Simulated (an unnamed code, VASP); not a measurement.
## One calculation of TlAgS2, two programs

POSCAR

```
TlAgS2
1.0
    4.0539599834      0.0000000000      0.0000000000
    0.0000000000      4.0539599834      0.0000000000
    0.0000000000      0.0000000000      5.8798070398
Ag S Tl
1 2 1
Direct
    0.0000000000      0.0000000000      0.0000000000
    0.0000000000      0.5000000000      0.2445828485
    0.5000000000      0.0000000000      0.7554171515
    0.5000000000      0.5000000000      0.5000000000
```

The input INCAR.step1:

```
  PREC = Accurate
  ENCUT = 520
  ISMEAR = -1
  SIGMA = 0.02
  LREAL = False
  LASPH = True
  NELM = 60
  NBANDS = 26
  GGA = PE
  ALGO = Normal
  EDIFF = 1E-4
  LWAVE = True
  LCHARG = False
```

INCAR.step2

```
  PREC = Accurate
  ENCUT = 520
  EDIFF = 1E-6
  ISMEAR = -1
  SIGMA = 0.02
  LREAL = False
  LASPH = True
  NELM = 60
  ALGO = Normal
  ISIF = 2
  LWAVE = False
  LCHARG = True
  METAGGA = R2SCAN
  LMIXTAU = True
  LELF = True
  LVHAR = True
  NBANDS = 26
  ISTART = 1
```

The input KPOINTS:

```
Automatic mesh
0
Gamma
  6 6 4
```

Input for the unnamed code:

```yaml
crystal:
  lattice:
    - [4.0539599834, 0.0, 0.0]
    - [0.0, 4.0539599834, 0.0]
    - [0.0, 0.0, 5.8798070398]
  atoms:
    - { symbol: Ag, position: [0.0, 0.0, 0.0] }
    - { symbol: S, position: [0.0, 0.5, 0.2445828485] }
    - { symbol: Tl, position: [0.5, 0.5, 0.5] }
    - { symbol: S, position: [0.5, 0.0, 0.7554171515] }
kpoints:
  mp_grid: { grid: [6, 6, 4] }
hamiltonian:
  xc: r2scan
scf:
  occupations: { method: fermi_dirac, width: 0.02 }
  n_extra_bands: 5
output:
  forces: true
  stress: true
  eigenvalues: true
```

Alike in both runs: task single point; functional r2SCAN; k mesh 6 × 6 × 4; occupations fermi-dirac, width 0.02 eV; no spin polarisation.

```csv
,VASP,unnamed code
version,VASP 6.6.1,unnamed code
potentials or method,"VASP PAW PBE potentials, release 64 (Ag, S, Tl_d)","plane waves, PAW"
plane-wave cutoff (eV),520,500
valence electrons in the cell,36,44
```

```csv
,VASP,unnamed code,unnamed code less VASP
pressure (GPa),3.8,4.0,+0.14
rms of the force components (eV/Å),0.054,0.050,-0.0044
```

VASP's potentials were made for PBE, not for r2SCAN. VASP's potentials hold 36 valence electrons a cell and the unnamed code's 44, so a difference there can come from the potentials and not from the codes.

Neither program's run includes spin-orbit coupling.

Cost of the runs:

|  | unnamed code | VASP |
| --- | --- | --- |
| wall time | 10 s | not given |
| run on | 2 threads | 1 core |
| processor | Arm Neoverse V1 | Intel Xeon 8259CL |
| launch command | `dft run input.yaml --threads 2 --pin off --max-ram 2764MiB --backend cpu --events-out ev --progress --plain --runs-dir out` | `mpirun -np 1 vasp_std > vasp.out` |

Each time is that of a single run on a shared host, so it is rough. A time includes anything else that the run computed. The unnamed code was a development build.
